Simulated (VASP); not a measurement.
The system is GdN.

```
CELL_PARAMETERS angstrom
3.47598 0.00000 0.00000
-1.73799 3.01028 0.00000
0.00000 0.00000 6.11482
ATOMIC_POSITIONS crystal
Gd 0.00000 0.00000 0.00000
Gd 0.00000 0.00000 0.50000
N 0.33333 0.66667 0.25000
N 0.66667 0.33333 0.75000
```

Base run:

```yaml
Program: VASP 6.6.1
Functional: PBE
Potentials_or_basis: VASP PAW PBE potentials, release 64 (Gd, N)
Cutoff: 520 eV
k_mesh: 10 × 10 × 6
Occupations: gaussian, width 0.05 eV
Spin: collinear spin, ferromagnetic start
Starting_moments: "[7.64, 7.64, 0.0, 0.0] μB"
Hubbard_terms: Gd f U = 5.0 eV
```

Its results: band gap on the k mesh zero (filled and empty bands overlap); pressure 0.1 GPa; net moment 14.00 μB per cell; site moments Gd +6.87; N -0.10 μB.

Question: The run is repeated on the same cell with these changes: hubbard terms from Gd f U = 5.0 eV to Gd f U = 3.0 eV. What comes out?

Answer: Band gap on the k mesh zero (filled and empty bands overlap); pressure -0.7 GPa; net moment 14.00 μB per cell; site moments Gd +6.85; N -0.09 μB.

Caveats: spin-orbit coupling is left out, which moves the levels of the heavy elements.

Cost: of two timed runs behind this (PBE+U single point; inputs of 4 atoms), the shorter took 13 min of wall time and the longer 19 min, on one MPI rank of Intel Xeon 8259CL. Launch command: `mpirun -np 1 vasp_std > vasp.out`. The hosts were shared with other jobs.
